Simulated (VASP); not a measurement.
Wanted: the native input for a VASP 6.6.1 run.

```yaml
Task: single point
Functional: PBE
Potentials_or_basis: VASP PAW PBE potentials, release 64 (Ga_d, N)
Cutoff: 520 eV
k_mesh: 12 × 12 × 6
Occupations: gaussian, width 0.05 eV
Spin: no spin polarisation
Dipole_correction: no
Further_INCAR_settings: ALGO = Normal; EDIFF = 1e-06; NBANDS = 26
```

The structure of GaN lies in POSCAR:

```
GaN
1.0
    3.1799996605      0.0000000000      0.0000000000
   -1.5899998303      2.7539604900      0.0000000000
    0.0000000000      0.0000000000      5.1660000000
Ga N
2 2
Direct
    0.3333333333      0.6666666667      0.0000000000
    0.6666666667      0.3333333333      0.5000000000
    0.3438518319      0.6719259160      0.3828888740
    0.6771851653      0.3385925826      0.8828888740
```

This cell differs from its parent crystal: all N atoms moved -0.050 Å, as atom 3 towards its neighbour atom 4 (N) at 3.169 Å.

One way to write it, as run:

INCAR

```
PREC = Accurate ; ENCUT = 520
EDIFF = 1E-6 ; ISMEAR = 0
SIGMA = 0.05 ; LREAL = F
LASPH = T ; NELM = 100
ALGO = Normal ; ISIF = 2
LWAVE = F ; LCHARG = F
GGA = PE ; NBANDS = 26
```

KPOINTS

```
regular mesh
0
Gamma
  12 12 6
```

Potentials or basis: VASP PAW PBE potentials, release 64 (Ga_d, N).

Run with:

```console
$ cat potpaw_PBE.64/Ga_d/POTCAR potpaw_PBE.64/N/POTCAR > POTCAR
$ mpirun -np 1 vasp_std > vasp.out
```

Results of the run:

```
Pressure               : 7.6 GPa
Largest force          : 0.547 eV/Å
Band gap on the k mesh : 1.95 eV
```

Caveat: the cell differs from its parent crystal (all N atoms moved -0.050 Å, as atom 3 towards its neighbour atom 4 (N) at 3.169 Å); the cell stands under pressure.

Run time: 92 s on 1 thread of Intel(R) Xeon(R) 6975P-C (Granite Rapids) (shared host), peak memory 0.34 GiB.
